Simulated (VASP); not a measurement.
Here is a VASP 6.6.1 calculation.

The input INCAR:

```
PREC     = Accurate       # precision mode
ENCUT    = 520            # plane-wave cutoff, eV
EDIFF    = 1E-6           # SCF threshold, eV
ISMEAR   = 0              # smearing method
SIGMA    = 0.05           # smearing width, eV
LREAL    = F              # projectors in reciprocal space
LASPH    = T              # aspherical terms in the spheres
NELM     = 60             # most SCF steps
ALGO     = Normal         # electronic algorithm
ISIF     = 2              # what is computed and relaxed
LWAVE    = F              # write WAVECAR
LCHARG   = F              # write CHGCAR
GGA      = PE             # functional
NBANDS   = 24             # bands
```

The input KPOINTS:

```
Automatic mesh
0
Gamma
  8 8 6
```

Contents of POSCAR:

```
BaS
1.0
    4.3477794014      0.0000000000      0.0000000000
   -2.1738897007      3.7652874117      0.0000000000
    0.0000000000      0.0000000000      7.6666136283
Ba S
2 2
Direct
    0.3333333333      0.6666666667      0.2500000000
    0.6666666667      0.3333333333      0.7500000000
    0.0000000000      0.0000000000      0.0000000000
    0.0000000000      0.0000000000      0.5000000000
```

Potentials or basis: VASP PAW PBE potentials, release 64 (Ba_sv, S).

Command:

```sh
$ cat potpaw_PBE.64/Ba_sv/POTCAR potpaw_PBE.64/S/POTCAR > POTCAR
$ mpirun -np 1 vasp_std > vasp.out
```

**Question.** What does it give for the band gap on the k mesh?

**Answer.** 1.85 eV (least direct gap 2.16 eV).

**Question.** Predict the pressure.

**Answer.** 2.5 GPa.

Stress tensor (GPa, compression positive):
```
2.44 0.00 0.00
0.00 2.44 0.00
0.00 0.00 2.57
```

Caveat: spin-orbit coupling is left out, which moves the levels of the heavy elements. A k mesh can miss the band edges.

The PBE single point behind this (4 atoms in its input) took 90 s of wall time on one MPI rank of Intel Xeon Platinum 8259CL (Skylake/Cascade Lake). The host was shared with other jobs, which can slow a run.
